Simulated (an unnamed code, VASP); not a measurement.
# Two plane-wave programs on LiCl

```
Li Cl
1.0
     0.00000    2.50797    2.50797
     2.50797    0.00000    2.50797
     2.50797    2.50797    0.00000
Li Cl
1 1
Direct
  0.00000 0.00000 0.00000
  0.50000 0.50000 0.50000
```

Change from the starting cell: hydrostatic strain -1.9%.

Alike in both runs: task single point; functional HSE06; k mesh 6 × 6 × 6; no spin polarisation.

```csv
,VASP,unnamed code
version,VASP 6.6.1,unnamed code
potentials or method,"VASP PAW PBE potentials, release 64 (Li_sv, Cl)","plane waves, PAW"
plane-wave cutoff (eV),520,420
occupations,"gaussian, width 0.01 eV",fixed
valence electrons in the cell,10,10
```

```tsv
	VASP	unnamed code	unnamed code less VASP
gap on the k mesh at the Fermi level (eV)	8.16	8.15	-0.007
```

The unnamed code's warnings: stress exchange threshold loose, stress scf threshold loose.

Noted on VASP's run: the cutoff is under 1.25 times that of the potentials, so the pressure is a little rough.

How long it took:

- unnamed code: 9.8 s of wall time on 4 threads of an Arm Neoverse V2, started by `dft run input.yaml --threads 4 --pin off --max-ram 5529MiB --backend cpu --events-out ev --progress --plain --runs-dir out`.

Each run was timed once on a shared host, so it is rough. A run may also have computed things that aren't shown. The unnamed code was a development build.
